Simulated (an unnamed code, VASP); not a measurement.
**Two plane-wave programs on Si2W**

INCAR

```
SYSTEM = Si2W
PREC = Accurate
ENCUT = 520
EDIFF = 1E-6
ISMEAR = 0
SIGMA = 0.15
LREAL = .FALSE.
LASPH = .TRUE.
NELM = 60
ALGO = Normal
ISIF = 2
LWAVE = .FALSE.
LCHARG = .TRUE.
GGA = RE
LELF = .TRUE.
LVHAR = .TRUE.
NBANDS = 18
```

Contents of KPOINTS:

```
regular mesh
0
G
  20 20 20
  0 0 0
```

Contents of POSCAR:

```
Si2W
1.0
   -1.6144976568      1.6144976568      3.8547456313
    1.6144976568     -1.6144976568      3.8547456313
    1.6144976568      1.6144976568     -3.8547456313
Si W
2 1
Direct
    0.3345744059      0.3345744059      0.0000000000
    0.6654255941      0.6654255941      0.0000000000
    0.0000000000      0.0000000000      0.0000000000
```

Input for the unnamed code:

```yaml
crystal:
  lattice:
    - [-1.6144976568, 1.6144976568, 3.8547456313]
    - [1.6144976568, -1.6144976568, 3.8547456313]
    - [1.6144976568, 1.6144976568, -3.8547456313]
  atoms:
    - { symbol: Si, position: [0.3345744059, 0.3345744059, 0.0] }
    - { symbol: Si, position: [0.6654255941, 0.6654255941, 0.0] }
    - { symbol: W, position: [0.0, 0.0, 0.0] }
kpoints:
  mp_grid: { grid: [20, 20, 20] }
hamiltonian:
  xc: revpbe
scf:
  occupations: { method: gaussian, width: 0.15 }
output:
  forces: true
  eigenvalues: true
  stress: true
```

Alike in both runs: task single point; functional revPBE; k mesh 20 × 20 × 20; occupations gaussian, width 0.15 eV; no spin polarisation.

|  | VASP | unnamed code |
| --- | --- | --- |
| version | VASP 6.6.1 | unnamed code |
| potentials or method | VASP PAW PBE potentials, release 64 (Si, W_sv) | scalar-relativistic, plane waves, PAW |
| plane-wave cutoff (eV) | 520 | 420 |
| valence electrons in the cell | 22 | 22 |

The unnamed code gave:

- gap on the k mesh at the Fermi level (eV): none
- pressure (GPa): 7.4
- traceless stress, the component that is largest in VASP (GPa): 6.60
- rms of the force components (eV/Å): 0.036

Task: Estimate VASP's values.

Result: gap on the k mesh at the Fermi level (eV): none; pressure (GPa): 7.1; traceless stress, the component that is largest in VASP (GPa): 6.48; rms of the force components (eV/Å): 0.038.

VASP's potentials were made for PBE, not for revPBE. Atom by atom the forces differ by 0.001 eV/Å (rms over components). A gap of «none» marks a metal or a gap that the smearing closes.

Neither program's run includes spin-orbit coupling.

Cost of the runs:

|  | unnamed code | VASP |
| --- | --- | --- |
| wall time | 14 s | not given |
| run on | 1 thread | 1 core |
| processor | Intel Xeon 6975P-C (Granite Rapids) | Intel Xeon 8259CL |
| launch command | `dft run input.yaml --threads 1 --pin off --max-ram 2560MiB --backend cpu --events-out ev --progress --plain --runs-dir out` | `mpirun -np 1 vasp_std > vasp.out` |

Each time is that of a single run on a shared host, so it is rough. A time includes anything else that the run computed. The unnamed code was a development build.
